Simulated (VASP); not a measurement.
# Ta (P6/mmm) in VASP: further runs

The runs below take Ta through single point, relaxation of cell and atoms, with r2SCAN.

Program: VASP 6.6.1. These are calculated values, not measurements. Logs are shortened: lines on timing, memory, paths and dates and some standing lists are left out, and cuts for length are marked.

## 1. The cell of the first run

Symmetry: P6/mmm, No. 191, hexagonal system. Conventional cell: a = 2.892 Å, b = 2.892 Å, c = 2.700 Å, α = 90.00°, β = 90.00°, γ = 120.00°. Ta (site symmetry 6/mmm) has 8 Ta at 2.70 to 2.89 Å within 3.6 Å.

This isn't the form of Ta at room conditions, which is bcc.

## 2. Single point, r2SCAN

Input file POSCAR:

```
Ta
1.0
    2.8922373243      0.0000000000      0.0000000000
   -1.4461186622      2.5047509966      0.0000000000
    0.0000000000      0.0000000000      2.7001922964
Ta
1
Direct
    0.0000000000      0.0000000000      0.0000000000
```

Input file INCAR.step1:

```
SYSTEM = Ta
PREC = Accurate ; ENCUT = 550
ISMEAR = 0 ; SIGMA = 0.1
LREAL = .FALSE. ; LASPH = .TRUE.
NELM = 120 ; NBANDS = 12
GGA = PE ; ALGO = Normal
EDIFF = 1E-5 ; LWAVE = .TRUE.
LCHARG = .FALSE. ; GGA_COMPAT = .FALSE.
```

Input file INCAR.step2:

```
SYSTEM = Ta
PREC = Accurate ; ENCUT = 550
EDIFF = 1E-6 ; ISMEAR = 0
SIGMA = 0.1 ; LREAL = .FALSE.
LASPH = .TRUE. ; NELM = 120
ALGO = Normal ; ISIF = 2
LWAVE = .FALSE. ; LCHARG = .FALSE.
METAGGA = R2SCAN ; LMIXTAU = .TRUE.
NBANDS = 12 ; ISTART = 1
GGA_COMPAT = .FALSE.
```

Input file KPOINTS:

```
Automatic mesh
0
G
  9 9 6
  0 0 0
```

Potentials or basis: VASP PAW PBE potentials, release 64 (Ta_pv).

The run is started by

```sh
cat potpaw_PBE.64/Ta_pv/POTCAR > POTCAR
cp INCAR.step1 INCAR
mpirun -np 1 vasp_std > vasp.out
cp INCAR.step2 INCAR
mpirun -np 1 vasp_std > vasp.out
```

OUTCAR:

```text
SYSTEM = Ta
   PREC = Accurate
   ENCUT = 550
   EDIFF = 1E-6
   ISMEAR = 0
   LREAL = .FALSE.
   LASPH = .TRUE.
   NELM = 120
   ISIF = 2
   METAGGA = R2SCAN
   ISTART = 1

 ion  position               nearest neighbor table
   1  0.000  0.000  0.000-

  LATTYP: Found a hexagonal cell.
 ALAT       =     2.8922373243
 C/A-ratio  =     0.9335998376

  Lattice vectors:

 A1 = (   2.8922373243,   0.0000000000,   0.0000000000)
 A2 = (  -1.4461186622,   2.5047509966,   0.0000000000)
 A3 = (   0.0000000000,   0.0000000000,   2.7001922964)

Analysis of symmetry for initial positions (statically):
=====================================================================
 Subroutine PRICEL returns:
 Original cell was already a primitive cell.

 Routine SETGRP: Setting up the symmetry group for a
 hexagonal supercell.

 Subroutine GETGRP returns: Found 24 space group operations
 (whereof 24 operations were pure point group operations)
 out of a pool of 24 trial point group operations.

The static configuration has the point symmetry D_6h.

Analysis of symmetry for dynamics (positions and initial velocities):
=====================================================================
 Subroutine PRICEL returns:
 Original cell was already a primitive cell.

 Routine SETGRP: Setting up the symmetry group for a
 hexagonal supercell.

 Subroutine GETGRP returns: Found 24 space group operations
 (whereof 24 operations were pure point group operations)
 out of a pool of 24 trial point group operations.

The dynamic configuration has the point symmetry D_6h.

 Subroutine INISYM returns: Found 24 space group operations
 (whereof 24 operations are pure point group operations),
 and found     1 'primitive' translations

----------------------------------------------------------------------------------------

                                     Primitive cell

  volume of cell :      19.5611

  direct lattice vectors                    reciprocal lattice vectors
     2.892237324  0.000000000  0.000000000     0.345753093  0.199620641  0.000000000
    -1.446118662  2.504750997  0.000000000     0.000000000  0.399241282  0.000000000
     0.000000000  0.000000000  2.700192296     0.000000000  0.000000000  0.370343994

  length of vectors
     2.892237324  2.892237324  2.700192296     0.399241282  0.399241282  0.370343994

  position of ions in fractional coordinates (direct lattice)
     0.000000000  0.000000000  0.000000000

  ion indices of the primitive-cell ions
   primitive index   ion index
[... 82 lines left out ...]
   TEBEG  =    0.0;   TEEND  =   0.0 temperature during run
   PSTRESS=    0.0 pullay stress
   NELECT =      11.0000    total number of electrons
   NUPDOWN=      -1.0000    fix difference up-down
   EMIN   =  10.00;   EMAX   =-10.00  energy-range for DOS
   EFERMI =   0.00;   METHOD = LEGACY
   ISMEAR =     0;   SIGMA  =   0.10  broadening in eV -4-tet -1-fermi 0-gaus
   EFERMI_NEDOS =   21; number of points for ismear=-14 and -15
   IALGO  =     38    algorithm
   IMIX   =      4    mixing-type and parameters
     AMIX     =   0.40;   BMIX     =  1.00
     AMIX_MAG =   1.60;   BMIX_MAG =  1.00
  volume/ion in A,a.u.               =      19.56       132.00
  Fermi-wavevector in a.u.,A,eV,Ry     =   1.351268  2.553525 24.843202  1.825924
  Thomas-Fermi vector in A             =   2.478703
   LORBIT       =      0    0 simple, 1 ext, 2 COOP (PROOUT), +10 PAW based schemes
   METAGGA = R2SCAN    functional components
   LHFCALC =     F    Hartree Fock is set to
   AEXX    =    0.0000 exact exchange contribution
   IVDW    =     0    specifies the selected vdW correction
   LEPSILON=     F    determine dielectric tensor
   LRPA    =     F    only Hartree local field effects (RPA)
 non-spin polarized calculation
 Gauss-broadening in eV      SIGMA  =   0.10
  energy-cutoff  :      550.00
  volume of cell :       19.56
 maximum number of plane-waves:       599
 NGX is ok and might be reduce to    24

 number of electron      10.9999999 magnetization

 Free energy of the ion-electron system (eV)
  ---------------------------------------------------
  ext. energy  EPLUGINS =         0.00000000
  ---------------------------------------------------
  free energy    TOTEN  =       -47.90306901 eV

  energy without entropy =      -47.90002390  energy(sigma->0) =      -47.90154646

 E-fermi :   5.0912     XC(G=0): -13.2003

 val. band max:        5.0519997907   @ k =   0.1111   0.0000   0.0000
 cond. band min:       5.1158604051   @ k =   0.1111   0.1111   0.3333
 fundamental gap:      0.0638606144
 Fermi energy:         5.0911613716

 k-point     1 :       0.0000    0.0000    0.0000
  band No.  band energies     occupation
      1     -29.7932      2.00000
      2     -29.7932      2.00000
      3     -29.5594      2.00000
      4      -3.2005      2.00000
      5       1.9031      2.00000
      6       5.6093      0.00000
      7       5.6093      0.00000
      8      11.7202      0.00000
      9      11.7202      0.00000
     10      16.8402      0.00000
     11      18.1086      0.00000
     12      20.4536      0.00000
[... 331 lines left out ...]
 k-point    24 :       0.3333    0.3333    0.1667
  band No.  band energies     occupation
      1     -30.5374      2.00000
      2     -30.5374      2.00000
      3     -29.7741      2.00000
      4       3.4009      2.00000
      5       3.4009      2.00000
      6       4.4211      2.00000
      7       7.4126      0.00000
      8       7.4126      0.00000
      9      12.6722      0.00000
     10      16.2609      0.00000
     11      16.2609      0.00000
     12      16.8407      0.00000

 [... further k-points ...]

------------------------ aborting loop because EDIFF is reached ----------------------------------------

  FORCE on cell =-STRESS in cart. coord.  units (eV):
  Direction    XX          YY          ZZ          XY          YZ          ZX
  --------------------------------------------------------------------------------------
  -------------------------------------------------------------------------------------
  Total        0.0672620      0.0672620      0.0566853     -0.0000000      0.0000000     -0.0000000
  in kB        5.5091827      5.5091827      4.6428836     -0.0000000      0.0000000     -0.0000000
  external PRESSURE =       5.2204163 kB  Pullay stress =       0.0000000 kB

 VOLUME and BASIS-vectors are now :
 -----------------------------------------------------------------------------
  energy-cutoff  :      550.00
  volume of cell :       19.56
      direct lattice vectors                 reciprocal lattice vectors
     2.892237324  0.000000000  0.000000000     0.345753093  0.199620641  0.000000000
    -1.446118662  2.504750997  0.000000000     0.000000000  0.399241282  0.000000000
     0.000000000  0.000000000  2.700192296     0.000000000  0.000000000  0.370343994

 POSITION                                       TOTAL-FORCE (eV/Angst)
 -----------------------------------------------------------------------------------
      0.00000      0.00000      0.00000         0.000000      0.000000      0.000000
 -----------------------------------------------------------------------------------
    total drift:                                0.000000      0.000000      0.000000

  FREE ENERGIE OF THE ION-ELECTRON SYSTEM (eV)
  ---------------------------------------------------
  free  energy   TOTEN  =       -47.9030690134 eV

  energy  without entropy=      -47.9000238997  energy(sigma->0) =      -47.90154646
```

Wall time 39 s (1 thread of Intel Xeon 8481C, shared host); peak memory 0.15 GiB.

Results:

```yaml
Free_energy: -47.9031 eV
Pressure: 0.5 GPa
Band_gap_on_the_k_mesh: zero (an odd number of electrons rules out a gap without spin polarisation)
```

Stress tensor (GPa, compression positive):
```
0.55 0.00 0.00
0.00 0.55 0.00
0.00 0.00 0.46
```

Levels at points of the mesh, in eV from the Fermi level:
```
           k point  band 1  band 2  band 3  band 4  band 5  band 6  band 7  band 8  band 9  band 10
(0.00, 0.00, 0.00)  -34.88  -34.88  -34.65   -8.29   -3.19    0.52    0.52    6.63    6.63    11.75
(0.00, 0.00, 0.50)  -36.07  -34.76  -34.76   -4.58   -0.55    1.46    1.46    2.80    2.80    10.99
```

Caveat: the k points lie up to 0.39 Å⁻¹ apart, too coarse for converged energies and pressures of a metal; the PAW data sets were made with another functional, which shifts forces and pressure a little; spin-orbit coupling is left out, which moves the levels of the heavy elements.

## 3. Relaxation of cell and atoms, r2SCAN

This run uses another cell than the first one, of 18.79 Å³/atom.

Input file POSCAR:

```
Ta
1.0
    2.8529996593      0.0000000000      0.0000000000
   -1.4264998297      2.4707701820      0.0000000000
    0.0000000000      0.0000000000      2.6657715567
Ta
1
Direct
    0.0000000000      0.0000000000      0.0000000000
```

Input file INCAR.step1:

```
PREC     = Accurate       # precision mode
ENCUT    = 550            # plane-wave cutoff, eV
ISMEAR   = 0              # smearing method
SIGMA    = 0.1            # smearing width, eV
LREAL    = F              # projectors in reciprocal space
LASPH    = T              # aspherical terms in the spheres
NELM     = 120            # most SCF steps
GGA      = PE             # functional
ALGO     = Normal         # electronic algorithm
EDIFF    = 1E-5           # SCF threshold, eV
LWAVE    = T              # write WAVECAR
LCHARG   = F              # write CHGCAR
GGA_COMPAT= F            
IBRION   = 2              # ionic algorithm
ISIF     = 3              # what is computed and relaxed
EDIFFG   = -0.005         # ionic threshold
NELMIN   = 4            
NSW      = 100            # ionic steps
```

Input file INCAR.step2:

```
PREC     = Accurate       # precision mode
ENCUT    = 550            # plane-wave cutoff, eV
EDIFF    = 1E-7           # SCF threshold, eV
ISMEAR   = 0              # smearing method
SIGMA    = 0.1            # smearing width, eV
LREAL    = F              # projectors in reciprocal space
LASPH    = T              # aspherical terms in the spheres
NELM     = 120            # most SCF steps
ALGO     = Normal         # electronic algorithm
ISIF     = 3              # what is computed and relaxed
LWAVE    = F              # write WAVECAR
LCHARG   = F              # write CHGCAR
METAGGA  = R2SCAN         # meta-GGA
LMIXTAU  = T            
IBRION   = 2              # ionic algorithm
NSW      = 90             # ionic steps
EDIFFG   = -0.04          # ionic threshold
ISTART   = 1            
GGA_COMPAT= F            
NELMIN   = 4
```

Input file KPOINTS:

```
Automatic mesh
0
Gamma
  9 9 6
```

Potentials or basis: VASP PAW PBE potentials, release 64 (Ta_pv).

The run is started by

```sh
cat potpaw_PBE.64/Ta_pv/POTCAR > POTCAR
cp INCAR.step1 INCAR
mpirun -np 1 vasp_std > vasp.out
cp INCAR.step2 INCAR
mpirun -np 1 vasp_std > vasp.out
```

Wall time 6.8 min (1 thread of Intel Xeon 8481C, shared host); peak memory 0.15 GiB.

It converged, with:

```yaml
Free_energy: -47.9030 eV
Relaxed_volume: 19.61 Å³/atom
Relaxed_cell: a = 2.895 Å, b = 2.895 Å, c = 2.702 Å, α = 90.00°, β = 90.00°, γ = 120.00°
Space_group_after_relaxing_to_0.1_Å: P6/mmm (No. 191)
Energy_gained_by_relaxing: 19.8 meV/atom
Ionic_steps: 7
Pressure_after_relaxing: 0.1 GPa
Band_gap_on_the_k_mesh: zero (an odd number of electrons rules out a gap without spin polarisation)
```

The path:
| step | energy change (eV) | largest force (eV/Å) | pressure (GPa) | volume (Å³) |
| --- | --- | --- | --- | --- |
| 1 | 0.0000 | 0.0000 | 7.93 | 18.79 |
| 2 | 0.0561 | 0.0000 | -12.45 | 21.44 |
| 3 | -0.0197 | 0.0000 | -0.23 | 19.65 |
| 4 | -0.0197 | 0.0000 | 0.01 | 19.62 |
| 5 | -0.0197 | 0.0000 | 0.15 | 19.60 |
| 6 | -0.0196 | 0.0000 | 0.05 | 19.62 |
| 7 | -0.0198 | 0.0000 | 0.10 | 19.61 |

Final structure:
```yaml
crystal:
  lattice:
    - [2.89493, 0.00000, 0.00000]
    - [-1.44747, 2.50709, 0.00000]
    - [0.00000, 0.00000, 2.70193]
  atoms:
    - { symbol: Ta, position: [0.00000, 0.00000, 0.00000] }
```

Levels at points of the mesh, in eV from the Fermi level:
| k point | band 1 | band 2 | band 3 | band 4 | band 5 | band 6 | band 7 | band 8 | band 9 |
| --- | --- | --- | --- | --- | --- | --- | --- | --- | --- |
| (0.00, 0.00, 0.00) | -34.89 | -34.89 | -34.66 | -8.28 | -3.18 | 0.52 | 0.52 | 6.61 | 6.61 |
| (0.00, 0.00, 0.50) | -36.07 | -34.77 | -34.77 | -4.57 | -0.55 | 1.46 | 1.46 | 2.79 | 2.79 |

Caveat: the k points lie up to 0.39 Å⁻¹ apart in the final cell, too coarse for converged energies and pressures of a metal; the PAW data sets were made with another functional, which shifts forces and pressure a little; spin-orbit coupling is left out, which moves the levels of the heavy elements.

The gap in the log of VASP goes by the Fermi energy; the results here count the filled bands.